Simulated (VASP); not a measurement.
Input of a VASP 6.6.1 run:

Contents of INCAR:

```
PREC     = Accurate       # precision mode
ENCUT    = 520            # plane-wave cutoff, eV
EDIFF    = 1E-6           # SCF threshold, eV
ISMEAR   = -1             # smearing method
SIGMA    = 0.08           # smearing width, eV
LREAL    = F              # projectors in reciprocal space
LASPH    = T              # aspherical terms in the spheres
NELM     = 80             # most SCF steps
ALGO     = Normal         # electronic algorithm
ISIF     = 2              # what is computed and relaxed
LWAVE    = F              # write WAVECAR
LCHARG   = F              # write CHGCAR
GGA      = PE             # functional
NBANDS   = 13             # bands
```

Contents of KPOINTS:

```
Automatic mesh
0
Gamma
  11 11 11
```

File POSCAR:

```
Pb
1.0
    3.2007477412      0.0000000000      0.0000000000
    0.0000000000      3.2007477412      0.0000000000
    0.0000000000      0.0000000000      3.2007477412
Pb
1
Direct
    0.0000000000      0.0000000000      0.0000000000
```

Potentials or basis: VASP PAW PBE potentials, release 64 (Pb_d).

Launch:

```console
$ cat potpaw_PBE.64/Pb_d/POTCAR > POTCAR
$ mpirun -np 1 vasp_std > vasp.out
```

(1) Predict the pressure.

(2) Estimate the band gap on the k mesh.

Answers

(1) 2.0 GPa.

(2) zero (band 7 reaches 11.23 eV, above the bottom of band 8 at 4.48 eV).

Caveat: spin-orbit coupling is left out, which moves the levels of the heavy elements.

Time and hardware: the PBE single point behind this took 20 s (wall time) on one MPI rank of AMD EPYC 7R43 (Zen 3). The host was shared with other jobs, which can slow a run.
